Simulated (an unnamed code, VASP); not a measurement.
# Two plane-wave programs on Cd

```
Cd
1.0
    -1.67189    1.67189    1.67189
     1.67189   -1.67189    1.67189
     1.67189    1.67189   -1.67189
Cd
1
Direct
  0.00000 0.00000 0.00000
```

Alike in both runs: task single point; functional PBE; k mesh 15 × 15 × 15; occupations fermi-dirac, width 0.1 eV; no spin polarisation.

|  | VASP | unnamed code |
| --- | --- | --- |
| version | VASP 6.6.1 | unnamed code |
| potentials or method | VASP PAW PBE potentials, release 64 (Cd) | PAW with the unnamed code's default frozen-core files, scalar-relativistic |
| plane-wave cutoff (eV) | 520 | 420 |
| valence electrons in the cell | 12 | 20 |

VASP gave:

| Item | Value |
| --- | --- |
| gap on the k mesh at the Fermi level (eV) | none |
| pressure (GPa) | 16.9 |

Problem. What did the unnamed code give for the same quantities?

Solution. gap on the k mesh at the Fermi level (eV): none; pressure (GPa): 16.2.

A gap of «none» marks a metal or a gap that the smearing closes. VASP's potentials hold 12 valence electrons a cell and the unnamed code's 20, so a difference there can come from the potentials and not from the codes.

How long it took:

|  | VASP | unnamed code |
| --- | --- | --- |
| wall time | not given | 117 s |
| run on | 1 core | 1 thread |
| processor | Intel Xeon Platinum 8488C (Sapphire Rapids) | Arm Neoverse V1 |
| launch command | `mpirun -np 1 vasp_std > vasp.out` | `dft run input.yaml --threads 1 --pin off --max-ram 2048MiB --backend cpu --events-out ev --progress --plain --runs-dir out` |

Each time is that of a single run on a shared host, so it is rough. A run may also have computed things that aren't shown. The unnamed code was a development build. These times show the scale of the cost.
